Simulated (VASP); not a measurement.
# CuCl2 (Fm-3m) in VASP: further runs

Runs on CuCl2. Level: LDA. Tasks: single point.

All numbers are computed with VASP 6.6.1; they aren't measurements. Logs are shortened: lines on timing, memory, paths and dates and some standing lists are left out, and cuts for length are marked.

**1. The cell of the first run**

It takes space group Fm-3m (No. 225, cubic). Conventional cell: a = 6.088 Å, b = 6.088 Å, c = 6.088 Å, α = 90.00°, β = 90.00°, γ = 90.00°. Within 3.5 Å of Cu (site symmetry m-3m) lie 8 Cl at 2.64 Å. Within 3.5 Å of Cl (site symmetry -43m) lie 4 Cu at 2.64 Å and 6 Cl at 3.04 Å.

**2. Single point, LDA, collinear spin**

Contents of INCAR:

```
PREC = Accurate
ENCUT = 600
EDIFF = 1E-6
ISMEAR = 0
SIGMA = 0.05
LREAL = F
LASPH = T
NELM = 200
ALGO = Normal
ISIF = 2
LWAVE = F
LCHARG = T
ISPIN = 2
MAGMOM = 1 0 0
LORBIT = 11
LMAXMIX = 4
LELF = T
LVHAR = T
NBANDS = 24
GGA_COMPAT = F
```

Contents of KPOINTS:

```
regular mesh
0
Gamma
  5 5 5
```

Contents of POSCAR:

```
CuCl2
1.0
    0.0000000000      3.0438866400      3.0438866400
    3.0438866400      0.0000000000      3.0438866400
    3.0438866400      3.0438866400      0.0000000000
Cu Cl
1 2
Direct
    0.0000000000      0.0000000000      0.0000000000
    0.2500000000      0.2500000000      0.2500000000
    0.7500000000      0.7500000000      0.7500000000
```

Potentials or basis: VASP PAW LDA potentials, release 64 (Cu, Cl).

Launch:

```sh
> cat potpaw_LDA.64/Cu/POTCAR potpaw_LDA.64/Cl/POTCAR > POTCAR
> mpirun -np 1 vasp_std > vasp.out
```

OUTCAR:

```text
PREC = Accurate
   ENCUT = 600
   EDIFF = 1E-6
   ISMEAR = 0
   LREAL = F
   LASPH = T
   NELM = 200
   ISIF = 2
   ISPIN = 2
   LORBIT = 11

 ion  position               nearest neighbor table
   1  0.000  0.000  0.000-   3 2.64   3 2.64   3 2.64   2 2.64   3 2.64   2 2.64   2 2.64   2 2.64

   2  0.250  0.250  0.250-   1 2.64   1 2.64   1 2.64   1 2.64
   3  0.750  0.750  0.750-   1 2.64   1 2.64   1 2.64   1 2.64

  LATTYP: Found a face centered cubic cell.
 ALAT       =     6.0877732800

  Lattice vectors:

 A1 = (   0.0000000000,   3.0438866400,   3.0438866400)
 A2 = (   3.0438866400,   0.0000000000,   3.0438866400)
 A3 = (   3.0438866400,   3.0438866400,   0.0000000000)

Analysis of symmetry for initial positions (statically):
=====================================================================
 Subroutine PRICEL returns:
 Original cell was already a primitive cell.

 Routine SETGRP: Setting up the symmetry group for a
 face centered cubic supercell.

 Subroutine GETGRP returns: Found 48 space group operations
 (whereof 48 operations were pure point group operations)
 out of a pool of 48 trial point group operations.

The static configuration has the point symmetry O_h .

Analysis of symmetry for dynamics (positions and initial velocities):
=====================================================================
 Subroutine PRICEL returns:
 Original cell was already a primitive cell.

 Routine SETGRP: Setting up the symmetry group for a
 face centered cubic supercell.

 Subroutine GETGRP returns: Found 48 space group operations
 (whereof 48 operations were pure point group operations)
 out of a pool of 48 trial point group operations.

The dynamic configuration has the point symmetry O_h .

Analysis of structural, dynamic, and magnetic symmetry:
=====================================================================
 Subroutine PRICEL returns:
 Original cell was already a primitive cell.

 Routine SETGRP: Setting up the symmetry group for a
 face centered cubic supercell.

 Subroutine GETGRP returns: Found 48 space group operations
 (whereof 48 operations were pure point group operations)
 out of a pool of 48 trial point group operations.

The overall configuration has the point symmetry O_h .

 Subroutine INISYM returns: Found 48 space group operations
 (whereof 48 operations are pure point group operations),
 and found     1 'primitive' translations

----------------------------------------------------------------------------------------

                                     Primitive cell

  volume of cell :      56.4047

  direct lattice vectors                    reciprocal lattice vectors
     0.000000000  3.043886640  3.043886640    -0.164263673  0.164263673  0.164263673
     3.043886640  0.000000000  3.043886640     0.164263673 -0.164263673  0.164263673
     3.043886640  3.043886640  0.000000000     0.164263673  0.164263673 -0.164263673

  length of vectors
     4.304705769  4.304705769  4.304705769     0.284513028  0.284513028  0.284513028

  position of ions in fractional coordinates (direct lattice)
     0.000000000  0.000000000  0.000000000
     0.250000000  0.250000000  0.250000000
     0.750000000  0.750000000  0.750000000

  ion indices of the primitive-cell ions
   primitive index   ion index
                 1           1
                 2           2
                 3           3

----------------------------------------------------------------------------------------

 KPOINTS: regular mesh

Automatic generation of k-mesh.
 Grid dimensions read from file:
 generate k-points for:    5    5    5

 Generating k-lattice:

  Cartesian coordinates                     Fractional coordinates (reciprocal lattice)
    -0.032852735  0.032852735  0.032852735     0.200000000  0.000000000  0.000000000
     0.032852735 -0.032852735  0.032852735     0.000000000  0.200000000  0.000000000
     0.032852735  0.032852735 -0.032852735     0.000000000  0.000000000  0.200000000

  Length of vectors
     0.056902606  0.056902606  0.056902606

  Shift w.r.t. Gamma in fractional coordinates (k-lattice)
     0.000000000  0.000000000  0.000000000

 Subroutine IBZKPT returns following result:
 ===========================================

 Found     10 irreducible k-points:

 Following reciprocal coordinates:
            Coordinates               Weight
  0.000000  0.000000  0.000000      1.000000
  0.200000  0.000000  0.000000      8.000000
  0.400000  0.000000  0.000000      8.000000
  0.200000  0.200000  0.000000      6.000000
  0.400000  0.200000  0.000000     24.000000
 -0.400000  0.200000  0.000000     24.000000
 -0.200000  0.200000  0.000000     12.000000
  0.400000  0.400000  0.000000      6.000000
 -0.400000  0.400000  0.000000     12.000000
 -0.400000  0.400000  0.200000     24.000000
   k-points           NKPTS =     10   k-points in BZ     NKDIM =     10   number of bands    NBANDS=     24
   number of dos      NEDOS =    301   number of ions     NIONS =      3
   total plane-waves  NPLWV =  46656
   dimension x,y,z NGX =    36 NGY =   36 NGZ =   36
   dimension x,y,z NGXF=    72 NGYF=   72 NGZF=   72
   ions per type =               1   2
   NGX,Y,Z   is equivalent  to a cutoff of  13.90, 13.90, 13.90 a.u.
   NGXF,Y,Z  is equivalent  to a cutoff of  27.81, 27.81, 27.81 a.u.
 SYSTEM =  unknown system
   PREC   = accura    normal or accurate (medium, high low for compatibility)
   ISTART =      0    job   : 0-new  1-cont  2-samecut
   ICHARG =      2    charge: 1-file 2-atom 10-const
   ISPIN  =      2    spin polarized calculation?
   LNONCOLLINEAR =      F non collinear calculations
   LSORBIT =      F    spin-orbit coupling
   LASPH  =      T    aspherical Exc in radial PAW
   ENCUT  =  600.0 eV  44.10 Ry    6.64 a.u.   8.60  8.60  8.60*2*pi/ulx,y,z
   NELM   =    200;   NELMIN=  2; NELMDL= -5     # of ELM steps
   EDIFF  = 0.1E-05   stopping-criterion for ELM
   LREAL  =      F    real-space projection
   EDIFFG = 0.1E-04   stopping-criterion for IOM
   NSW    =      0    number of steps for IOM
   IBRION =     -1    ionic relax: 0-MD 1-quasi-New 2-CG
   NFREE  =      0    steps in history (QN), initial steepest desc. (CG)
   ISIF   =      2    stress and relaxation
   ISYM   =      2    0-nonsym 1-usesym 2-fastsym
   POTIM  = 0.5000    time-step for ionic-motion
   TEBEG  =    0.0;   TEEND  =   0.0 temperature during run
   PSTRESS=    0.0 pullay stress
   NELECT =      25.0000    total number of electrons
   NUPDOWN=      -1.0000    fix difference up-down
   EMIN   =  10.00;   EMAX   =-10.00  energy-range for DOS
   EFERMI =   0.00;   METHOD = LEGACY
   ISMEAR =     0;   SIGMA  =   0.05  broadening in eV -4-tet -1-fermi 0-gaus
   EFERMI_NEDOS =   21; number of points for ismear=-14 and -15
   IALGO  =     38    algorithm
   IMIX   =      4    mixing-type and parameters
     AMIX     =   0.40;   BMIX     =  1.00
     AMIX_MAG =   1.60;   BMIX_MAG =  1.00
  volume/ion in A,a.u.               =      18.80       126.88
  Fermi-wavevector in a.u.,A,eV,Ry     =   1.248197  2.358750 21.197809  1.557995
  Thomas-Fermi vector in A             =   2.382294
   LORBIT       =     11    0 simple, 1 ext, 2 COOP (PROOUT), +10 PAW based schemes
   GGA     = CA    functional components
   LHFCALC =     F    Hartree Fock is set to
   AEXX    =    0.0000 exact exchange contribution
   IVDW    =     0    specifies the selected vdW correction
   LEPSILON=     F    determine dielectric tensor
   LRPA    =     F    only Hartree local field effects (RPA)
 spin polarized calculation
 Gauss-broadening in eV      SIGMA  =   0.05
  energy-cutoff  :      600.00
  volume of cell :       56.40
 maximum number of plane-waves:      1901
 NGX is ok and might be reduce to    36

 number of electron      25.0000009 magnetization      -0.0027554

 number of electron      25.0000009 magnetization       0.0006626

 Free energy of the ion-electron system (eV)
  ---------------------------------------------------
  ext. energy  EPLUGINS =         0.00000000
  ---------------------------------------------------
  free energy    TOTEN  =        -9.39349497 eV

  energy without entropy =       -9.39078574  energy(sigma->0) =       -9.39214036

 E-fermi :   2.9746     XC(G=0): -10.3209

 val. band max:        2.9277001319   @ k =   0.4000   0.2000   0.0000
 cond. band min:       3.1037941562   @ k =  -0.4000   0.4000   0.0000
 fundamental gap:      0.1760940243
 Fermi energy:         2.9746318692

 spin component 1

 k-point     1 :       0.0000    0.0000    0.0000
  band No.  band energies     occupation
      1     -12.6128      1.00000
      2     -10.1532      1.00000
      3      -1.1377      1.00000
      4      -1.1377      1.00000
      5      -1.1377      1.00000
      6       1.5895      1.00000
[... 16 lines left out ...]
     23      21.4055      0.00000
     24      21.4787      0.00000
[... 219 lines left out ...]
      1     -11.5358      1.00000
      2     -11.1400      1.00000
      3      -2.3262      1.00000
      4      -1.8211      1.00000
      5      -0.4577      1.00000
      6       0.2639      1.00000
[... 16 lines left out ...]
     23      18.5740      0.00000
     24      18.7093      0.00000
 Fermi energy:         2.9746318692

 spin component 2

 k-point     1 :       0.0000    0.0000    0.0000
  band No.  band energies     occupation
      1     -12.6126      1.00000
      2     -10.1530      1.00000
      3      -1.1375      1.00000
      4      -1.1375      1.00000
      5      -1.1375      1.00000
      6       1.5898      1.00000
[... 16 lines left out ...]
     23      21.4313      0.00000
     24      21.4789      0.00000
[... 220 lines left out ...]
      2     -11.1399      1.00000
      3      -2.3261      1.00000
      4      -1.8210      1.00000
      5      -0.4575      1.00000
      6       0.2641      1.00000
[... 16 lines left out ...]
     23      18.5741      0.00000
     24      18.7094      0.00000

------------------------ aborting loop because EDIFF is reached ----------------------------------------

  FORCE on cell =-STRESS in cart. coord.  units (eV):
  Direction    XX          YY          ZZ          XY          YZ          ZX
  --------------------------------------------------------------------------------------
  -------------------------------------------------------------------------------------
  Total       -1.5792191     -1.5792191     -1.5792191      0.0000000      0.0000000      0.0000000
  in kB      -44.8577574    -44.8577574    -44.8577574      0.0000000      0.0000000      0.0000000
  external PRESSURE =     -44.8577574 kB  Pullay stress =       0.0000000 kB

 VOLUME and BASIS-vectors are now :
 -----------------------------------------------------------------------------
  energy-cutoff  :      600.00
  volume of cell :       56.40
      direct lattice vectors                 reciprocal lattice vectors
     0.000000000  3.043886640  3.043886640    -0.164263673  0.164263673  0.164263673
     3.043886640  0.000000000  3.043886640     0.164263673 -0.164263673  0.164263673
     3.043886640  3.043886640  0.000000000     0.164263673  0.164263673 -0.164263673

 POSITION                                       TOTAL-FORCE (eV/Angst)
 -----------------------------------------------------------------------------------
      0.00000      0.00000      0.00000         0.000000     -0.000000     -0.000000
      1.52194      1.52194      1.52194         0.000000      0.000000      0.000000
      4.56583      4.56583      4.56583        -0.000000     -0.000000     -0.000000
 -----------------------------------------------------------------------------------
    total drift:                               -0.000000      0.000000      0.000000

  FREE ENERGIE OF THE ION-ELECTRON SYSTEM (eV)
  ---------------------------------------------------
  free  energy   TOTEN  =        -9.3934949717 eV

  energy  without entropy=       -9.3907857420  energy(sigma->0) =       -9.39214036

 total charge

# of ion       s       p       d       tot
------------------------------------------
    1        0.238   0.196   9.232   9.666
    2        1.618   3.395   0.000   5.014
    3        1.618   3.395   0.000   5.014
--------------------------------------------------
tot          3.474   6.987   9.232  19.693

 magnetization (x)

# of ion       s       p       d       tot
------------------------------------------
    1       -0.000  -0.000   0.000   0.000
    2        0.000   0.000   0.000   0.000
    3        0.000   0.000   0.000   0.000
--------------------------------------------------
tot          0.000   0.000   0.000   0.000
```

It took 78 s on 1 thread of Intel Xeon 8481C, shared host; peak memory 0.19 GiB.

Results:

```yaml
Free_energy: -9.3935 eV
Pressure: -4.5 GPa
Net_moment: 0.00 μB per cell
Valence_electrons_inside_the_program's_atomic_spheres: Cu 9.67; Cl 5.01
```

Caveat: the cell stands under tension. With open d or f shells a metallic result of LDA can be an artefact of self-interaction; +U or a hybrid may open a gap.

[end of part 1 of 2]
